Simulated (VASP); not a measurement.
Crystal: N.

```
N
1.0
     0.00000    2.09207    2.09207
     2.09207    0.00000    2.09207
     2.09207    2.09207    0.00000
N
2
Direct
  0.00000 0.00000 0.00000
  0.25000 0.25000 0.25000
```

Base run:

- Program: VASP 6.6.1
- Functional: PBE
- Potentials or basis: VASP PAW PBE potentials, release 64 (N)
- Cutoff: 520 eV
- k mesh: 18 × 18 × 18
- Occupations: fermi-dirac, width 0.08 eV
- Spin: no spin polarisation

Its results: band gap on the k mesh zero (bands 5 and 6 overlap by 1.68 eV); pressure 0.4 GPa.

The run is repeated on the same cell with these changes: k mesh from 18 × 18 × 18 to 6 × 6 × 6. What comes out?

Band gap on the k mesh zero (bands 5 and 6 overlap by 1.25 eV); pressure 1.1 GPa.

Caveats: some runs use coarse meshes.

Cost: of two timed runs behind this (inputs of 2 atoms), the shorter took 9.5 s of wall time and the longer 53 s, on one MPI rank of Intel Xeon 8259CL. The hosts were shared with other jobs, which can slow a run.
